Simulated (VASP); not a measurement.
Write the native input for VASP 6.6.1 that does the following.

```yaml
Task: single point
Functional: PBEsol
Potentials_or_basis: VASP PAW PBE potentials, release 64 (Al, P)
Cutoff: 500 eV
k_mesh: 8 × 8 × 8
Occupations: gaussian, width 0.01 eV
Spin: no spin polarisation
Dipole_correction: no
Further_INCAR_settings: ALGO = Normal; EDIFF = 1e-06; NBANDS = 11
```

The structure of AlP lies in POSCAR:

```
AlP
1.0
   -0.0136756124      2.7282846646      2.7282846646
    2.7282846646     -0.0136756124      2.7282846646
    2.7282846646      2.7282846646     -0.0136756124
Al P
1 1
Direct
    0.0003883320      0.0003883320      0.0003883320
    0.7496116680      0.7496116680      0.7496116680
```

This cell differs from its parent crystal: equal xy, yz and zx engineering shears of -0.5 %.

The input as run:

INCAR

```
SYSTEM = AlP
ALGO     = Normal         ! electronic algorithm
EDIFF    = 1E-6           ! SCF threshold, eV
ENCUT    = 500            ! plane-wave cutoff, eV
GGA      = PS             ! functional
GGA_COMPAT= .False.      
ISIF     = 2              ! what is computed and relaxed
ISMEAR   = 0              ! smearing method
LASPH    = .True.         ! aspherical terms in the spheres
LCHARG   = .False.        ! write CHGCAR
LREAL    = .False.        ! projectors in reciprocal space
LWAVE    = .False.        ! write WAVECAR
NBANDS   = 11             ! bands
NELM     = 120            ! most SCF steps
PREC     = Accurate       ! precision mode
SIGMA    = 0.01           ! smearing width, eV
```

KPOINTS

```
k-points
0
Gamma
  8 8 8
  0 0 0
```

Potentials or basis: VASP PAW PBE potentials, release 64 (Al, P).

The run is started by

```bash
$ cat potpaw_PBE.64/Al/POTCAR potpaw_PBE.64/P/POTCAR > POTCAR
$ mpirun -np 1 vasp_std > vasp.out
```

Results of the run:

- Pressure: 0.0 GPa
- Band gap on the k mesh: 1.41 eV (least direct gap 3.11 eV)

Caveat: the cell differs from its parent crystal (equal xy, yz and zx engineering shears of -0.5 %); the PAW data sets were made with another functional, which shifts forces and pressure a little.

Wall time 14 s on 1 thread of Intel(R) Xeon(R) Platinum 8375C CPU @ 2.90GHz (Ice Lake), with other jobs on the host, peak memory 0.16 GiB.
